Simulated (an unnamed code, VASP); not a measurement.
Mn: VASP beside the unnamed code

```
Mn
1.0
     2.48360    0.00000    0.00000
    -1.24180    2.15086    0.00000
     0.00000    0.00000    4.02199
Mn
2
Direct
  0.33333 0.66667 0.25000
  0.66667 0.33333 0.75000
```

Alike in both runs: functional PBE; k mesh 14 × 14 × 8; occupations fermi-dirac, width 0.05 eV; collinear spin.

The unnamed code relaxed the structure, and its values are those at the end. VASP's run is a single point on that final structure, the one shown.

```csv
,VASP,unnamed code
version,VASP 6.6.1,unnamed code
potentials or method,"VASP PAW PBE potentials, release 64 (Mn_pv)","plane waves (420 eV) with PAW, scalar-relativistic"
plane-wave cutoff (eV),520,420
valence electrons in the cell,26,30
```

```tsv
	VASP	unnamed code	unnamed code less VASP
pressure (GPa)	0.2	0.0	-0.16
net moment per atom (μB)	0.00	0.00	0.000
size of the moment on the site where the two differ most (μB)	0.49	0.42	-0.070
```

Site moments also hang on the region over which each program counts them. VASP's potentials hold 26 valence electrons a cell and the unnamed code's 30, so a difference there can come from the potentials and not from the codes. The unnamed code's warnings: seeded moment not kept.

How long it took:

- unnamed code: 138 s of wall time on 1 thread of an Intel Xeon Platinum 8259CL (Skylake/Cascade Lake), started by `dft run input.yaml --threads 1 --pin off --max-ram 3584MiB --backend cpu --events-out ev --progress --plain --runs-dir out`.

Each run was timed once on a shared host, so it is rough. The unnamed code's time covers its whole relaxation, of 6 steps. The unnamed code was a development build.
